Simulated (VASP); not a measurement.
# Ga (Fd-3m) in VASP: relaxation of cell and atoms with revPBE

Aim: the relaxation of cell and atoms of Ga with revPBE.

Everything below comes from runs of VASP 6.6.1. Logs are shortened: lines on timing, memory, paths and dates and some standing lists are left out, and cuts for length are marked.

## 1. The cell of the first run

Symmetry: Fd-3m, No. 227, cubic system. Conventional cell: a = 5.959 Å, b = 5.959 Å, c = 5.959 Å, α = 90.00°, β = 90.00°, γ = 90.00°. Ga (site symmetry -43m) has 4 Ga at 2.58 Å within 3.4 Å.

This isn't the form of Ga at room conditions, which is orthorhombic.

## 2. Relaxation of cell and atoms, revPBE

File INCAR:

```
  PREC = Accurate
  ENCUT = 500
  EDIFF = 1E-7
  ISMEAR = -1
  SIGMA = 0.1
  LREAL = False
  LASPH = True
  NELM = 120
  ALGO = Normal
  ISIF = 3
  LWAVE = False
  LCHARG = False
  GGA = RE
  IBRION = 2
  NSW = 80
  EDIFFG = -0.01
  GGA_COMPAT = False
  NELMIN = 4
```

File KPOINTS:

```
Automatic mesh
0
Gamma
  9 9 9
```

File POSCAR:

```
Ga
1.0
    0.0000000000      2.9796103622      2.9796103622
    2.9796103622      0.0000000000      2.9796103622
    2.9796103622      2.9796103622      0.0000000000
Ga
2
Direct
    0.1250000000      0.1250000000      0.1250000000
    0.8750000000      0.8750000000      0.8750000000
```

Potentials or basis: VASP PAW PBE potentials, release 64 (Ga_d).

Launch:

```console
cat potpaw_PBE.64/Ga_d/POTCAR > POTCAR
mpirun -np 1 vasp_std > vasp.out
```

OUTCAR:

```text
PREC = Accurate
   ENCUT = 500
   EDIFF = 1E-7
   ISMEAR = -1
   LREAL = False
   LASPH = True
   NELM = 120
   ISIF = 3
   GGA = RE
   IBRION = 2
   NSW = 80
   EDIFFG = -0.01
   NELMIN = 4

 ion  position               nearest neighbor table
   1  0.125  0.125  0.125-   2 2.58   2 2.58   2 2.58   2 2.58
   2  0.875  0.875  0.875-   1 2.58   1 2.58   1 2.58   1 2.58

  LATTYP: Found a face centered cubic cell.
 ALAT       =     5.9592207244

  Lattice vectors:

 A1 = (   0.0000000000,   2.9796103622,   2.9796103622)
 A2 = (   2.9796103622,   0.0000000000,   2.9796103622)
 A3 = (   2.9796103622,   2.9796103622,   0.0000000000)

Analysis of symmetry for initial positions (statically):
=====================================================================
 Subroutine PRICEL returns:
 Original cell was already a primitive cell.

 Routine SETGRP: Setting up the symmetry group for a
 face centered cubic supercell.

 Subroutine GETGRP returns: Found 48 space group operations
 (whereof 12 operations were pure point group operations)
 out of a pool of 48 trial point group operations.

The static configuration has the point symmetry D_3d.
 The point group associated with its full space group is O_h .

Analysis of symmetry for dynamics (positions and initial velocities):
=====================================================================
 Subroutine PRICEL returns:
 Original cell was already a primitive cell.

 Routine SETGRP: Setting up the symmetry group for a
 face centered cubic supercell.

 Subroutine GETGRP returns: Found 48 space group operations
 (whereof 12 operations were pure point group operations)
 out of a pool of 48 trial point group operations.

The dynamic configuration has the point symmetry D_3d.
 The point group associated with its full space group is O_h .

 Subroutine INISYM returns: Found 48 space group operations
 (whereof 12 operations are pure point group operations),
 and found     1 'primitive' translations

----------------------------------------------------------------------------------------

                                     Primitive cell

  volume of cell :      52.9064

  direct lattice vectors                    reciprocal lattice vectors
     0.000000000  2.979610362  2.979610362    -0.167807176  0.167807176  0.167807176
     2.979610362  0.000000000  2.979610362     0.167807176 -0.167807176  0.167807176
     2.979610362  2.979610362  0.000000000     0.167807176  0.167807176 -0.167807176

  length of vectors
     4.213805385  4.213805385  4.213805385     0.290650554  0.290650554  0.290650554

  position of ions in fractional coordinates (direct lattice)
     0.125000000  0.125000000  0.125000000
     0.875000000  0.875000000  0.875000000

  ion indices of the primitive-cell ions
   primitive index   ion index
                 1           1
                 2           2

----------------------------------------------------------------------------------------

 KPOINTS: Automatic mesh

Automatic generation of k-mesh.
 Grid dimensions read from file:
 generate k-points for:    9    9    9

 Generating k-lattice:

  Cartesian coordinates                     Fractional coordinates (reciprocal lattice)
    -0.018645242  0.018645242  0.018645242     0.111111111  0.000000000  0.000000000
     0.018645242 -0.018645242  0.018645242     0.000000000  0.111111111  0.000000000
     0.018645242  0.018645242 -0.018645242     0.000000000  0.000000000  0.111111111

  Length of vectors
[... 52 lines left out ...]
   LASPH  =      T    aspherical Exc in radial PAW
   ENCUT  =  500.0 eV  36.75 Ry    6.06 a.u.   7.68  7.68  7.68*2*pi/ulx,y,z
   NELM   =    120;   NELMIN=  4; NELMDL= -5     # of ELM steps
   EDIFF  = 0.1E-06   stopping-criterion for ELM
   LREAL  =      F    real-space projection
   EDIFFG = -.1E-01   stopping-criterion for IOM
   NSW    =     80    number of steps for IOM
   IBRION =      2    ionic relax: 0-MD 1-quasi-New 2-CG
   NFREE  =      1    steps in history (QN), initial steepest desc. (CG)
   ISIF   =      3    stress and relaxation
   ISYM   =      2    0-nonsym 1-usesym 2-fastsym
   POTIM  = 0.5000    time-step for ionic-motion
   TEBEG  =    0.0;   TEEND  =   0.0 temperature during run
   PSTRESS=    0.0 pullay stress
   NELECT =      26.0000    total number of electrons
   NUPDOWN=      -1.0000    fix difference up-down
   EMIN   =  10.00;   EMAX   =-10.00  energy-range for DOS
   EFERMI =   0.00;   METHOD = LEGACY
   ISMEAR =    -1;   SIGMA  =   0.10  broadening in eV -4-tet -1-fermi 0-gaus
   EFERMI_NEDOS =   21; number of points for ismear=-14 and -15
   IALGO  =     38    algorithm
   IMIX   =      4    mixing-type and parameters
     AMIX     =   0.40;   BMIX     =  1.00
     AMIX_MAG =   1.60;   BMIX_MAG =  1.00
  volume/ion in A,a.u.               =      26.45       178.52
  Fermi-wavevector in a.u.,A,eV,Ry     =   1.291903  2.441342 22.708295  1.669013
  Thomas-Fermi vector in A             =   2.423644
   LORBIT       =      0    0 simple, 1 ext, 2 COOP (PROOUT), +10 PAW based schemes
   GGA     = RE    functional components
   LHFCALC =     F    Hartree Fock is set to
   AEXX    =    0.0000 exact exchange contribution
   IVDW    =     0    specifies the selected vdW correction
   LEPSILON=     F    determine dielectric tensor
   LRPA    =     F    only Hartree local field effects (RPA)
 conjugate gradient relaxation of ions
 non-spin polarized calculation
  energy-cutoff  :      500.00
  volume of cell :       52.91
 maximum number of plane-waves:      1363
   NGX = 15   NGY = 15   NGZ = 15

--------------------------------------- Ionic step        1  -------------------------------------------

 number of electron      26.0000027 magnetization

 Free energy of the ion-electron system (eV)
  ---------------------------------------------------
  ext. energy  EPLUGINS =         0.00000000
  ---------------------------------------------------
  free energy    TOTEN  =        -4.71537264 eV

  energy without entropy =       -4.66608436  energy(sigma->0) =       -4.69072850

------------------------ aborting loop because EDIFF is reached ----------------------------------------

  FORCE on cell =-STRESS in cart. coord.  units (eV):
  Direction    XX          YY          ZZ          XY          YZ          ZX
  --------------------------------------------------------------------------------------
  -------------------------------------------------------------------------------------
  Total       -0.0381672     -0.0381672     -0.0381672      0.0000000      0.0000000      0.0000000
  in kB       -1.1558263     -1.1558263     -1.1558263      0.0000000      0.0000000      0.0000000
  external PRESSURE =      -1.1558263 kB  Pullay stress =       0.0000000 kB

 VOLUME and BASIS-vectors are now :
 -----------------------------------------------------------------------------
  energy-cutoff  :      500.00
  volume of cell :       52.91
      direct lattice vectors                 reciprocal lattice vectors
     0.000000000  2.979610362  2.979610362    -0.167807176  0.167807176  0.167807176
     2.979610362  0.000000000  2.979610362     0.167807176 -0.167807176  0.167807176
     2.979610362  2.979610362  0.000000000     0.167807176  0.167807176 -0.167807176

 POSITION                                       TOTAL-FORCE (eV/Angst)
 -----------------------------------------------------------------------------------
      0.74490      0.74490      0.74490         0.000000      0.000000     -0.000000
      5.21432      5.21432      5.21432        -0.000000     -0.000000      0.000000
 -----------------------------------------------------------------------------------
    total drift:                                0.000000      0.000000     -0.000000

  FREE ENERGIE OF THE ION-ELECTRON SYSTEM (eV)
  ---------------------------------------------------
  free  energy   TOTEN  =        -4.7153726383 eV

  energy  without entropy=       -4.6660843589  energy(sigma->0) =       -4.69072850

--------------------------------------- Ionic step        2  -------------------------------------------

 number of electron      26.0000028 magnetization

 Free energy of the ion-electron system (eV)
  ---------------------------------------------------
  ext. energy  EPLUGINS =         0.00000000
  ---------------------------------------------------
  free energy    TOTEN  =        -4.71545095 eV

  energy without entropy =       -4.66630994  energy(sigma->0) =       -4.69088045

 E-fermi :   2.4626     XC(G=0):  -9.0120

 val. band max:        2.4471955948   @ k =   0.3333   0.3333   0.0000
 cond. band min:       2.4844579996   @ k =   0.4444   0.3333   0.1111
 fundamental gap:      0.0372624049
 Fermi energy:         2.4625785627

 k-point     1 :       0.0000    0.0000    0.0000
  band No.  band energies     occupation
      1     -12.3190      2.00000
      2     -12.3190      2.00000
      3     -12.3190      2.00000
      4     -12.2815      2.00000
      5     -12.2815      2.00000
      6     -12.0032      2.00000
[... 457 lines left out ...]
      4     -12.2432      2.00000
      5     -12.1426      2.00000
      6     -12.0866      2.00000
[... 9 lines left out ...]
     16       5.4481      0.00000
     17      13.3747      0.00000

 [... further k-points ...]

------------------------ aborting loop because EDIFF is reached ----------------------------------------

  FORCE on cell =-STRESS in cart. coord.  units (eV):
  Direction    XX          YY          ZZ          XY          YZ          ZX
  --------------------------------------------------------------------------------------
  -------------------------------------------------------------------------------------
  Total       -0.0154553     -0.0154553     -0.0154553      0.0000000      0.0000000     -0.0000000
  in kB       -0.4693329     -0.4693329     -0.4693329      0.0000000      0.0000000     -0.0000000
  external PRESSURE =      -0.4693329 kB  Pullay stress =       0.0000000 kB

 VOLUME and BASIS-vectors are now :
 -----------------------------------------------------------------------------
  energy-cutoff  :      500.00
  volume of cell :       52.76
      direct lattice vectors                 reciprocal lattice vectors
     0.000000000  2.976867202  2.976867202    -0.167961809  0.167961809  0.167961809
     2.976867202 -0.000000000  2.976867202     0.167961809 -0.167961809  0.167961809
     2.976867202  2.976867202  0.000000000     0.167961809  0.167961809 -0.167961809

 POSITION                                       TOTAL-FORCE (eV/Angst)
 -----------------------------------------------------------------------------------
      0.74422      0.74422      0.74422        -0.000000     -0.000000     -0.000000
      5.20952      5.20952      5.20952         0.000000      0.000000      0.000000
 -----------------------------------------------------------------------------------
    total drift:                                0.000000      0.000000     -0.000000

  FREE ENERGIE OF THE ION-ELECTRON SYSTEM (eV)
  ---------------------------------------------------
  free  energy   TOTEN  =        -4.7154509521 eV

  energy  without entropy=       -4.6663099406  energy(sigma->0) =       -4.69088045

 reached required accuracy - stopping structural energy minimisation
```

Run time: 26 s. Hardware: 1 thread of Intel Xeon (Emerald Rapids), shared host; peak memory 0.19 GiB.

What came out:

| Property | Result |
| --- | --- |
| Free energy | -4.7155 eV |
| Relaxed volume | 26.38 Å³/atom |
| Relaxed cell | a = 4.210 Å, b = 4.210 Å, c = 4.210 Å, α = 60.00°, β = 60.00°, γ = 60.00° |
| Space group after relaxing (to 0.1 Å) | Fd-3m (No. 227) |
| Energy gained by relaxing | 0.0 meV/atom |
| Ionic steps | 2 |
| Pressure after relaxing | 0.0 GPa |
| Band gap on the k mesh | zero (bands 13 and 14 overlap by 3.55 eV) |

Final structure:
```
Ga
1.0
     0.00000    2.97687    2.97687
     2.97687    0.00000    2.97687
     2.97687    2.97687    0.00000
Ga
2
Direct
  0.12500 0.12500 0.12500
  0.87500 0.87500 0.87500
```

Caveat: the PAW data sets were made with another functional, which shifts forces and pressure a little.

The gap in the log of VASP goes by the Fermi energy; the results here count the filled bands.